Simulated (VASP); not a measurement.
Input of a VASP 6.6.1 run:

The input INCAR:

```
PREC = Accurate
ENCUT = 600
EDIFF = 1E-6
ISMEAR = 0
SIGMA = 0.02
LREAL = F
LASPH = T
NELM = 120
ALGO = Normal
ISIF = 2
LWAVE = F
LCHARG = F
GGA = PE
NBANDS = 19
GGA_COMPAT = F
```

File KPOINTS:

```
Automatic mesh
0
Gamma
  6 6 6
```

Contents of POSCAR:

```
BaF2
1.0
    0.0000000000      2.9927217578      2.9927217578
    2.9927217578      0.0000000000      2.9927217578
    2.9927217578      2.9927217578      0.0000000000
Ba F
1 2
Direct
    0.0000000000      0.0000000000      0.0000000000
    0.2500000000      0.2500000000      0.2500000000
    0.7500000000      0.7500000000      0.7500000000
```

Potentials or basis: VASP PAW PBE potentials, release 64 (Ba_sv, F).

Run with:

```bash
$ cat potpaw_PBE.64/Ba_sv/POTCAR potpaw_PBE.64/F/POTCAR > POTCAR
$ mpirun -np 1 vasp_std > vasp.out
```

Q: Estimate the pressure.

A: 11.1 GPa.

Q: Predict the band gap on the k mesh.

A: 7.25 eV, indirect (least direct gap 7.37 eV).

Caveat: spin-orbit coupling is left out, which moves the levels of the heavy elements. A k mesh can miss the band edges.

The PBE single point behind this (3 atoms in its input) needed 12 s (wall time) on one MPI rank of Intel Xeon 6975P-C (Granite Rapids). The host was shared with other jobs, which can slow a run.
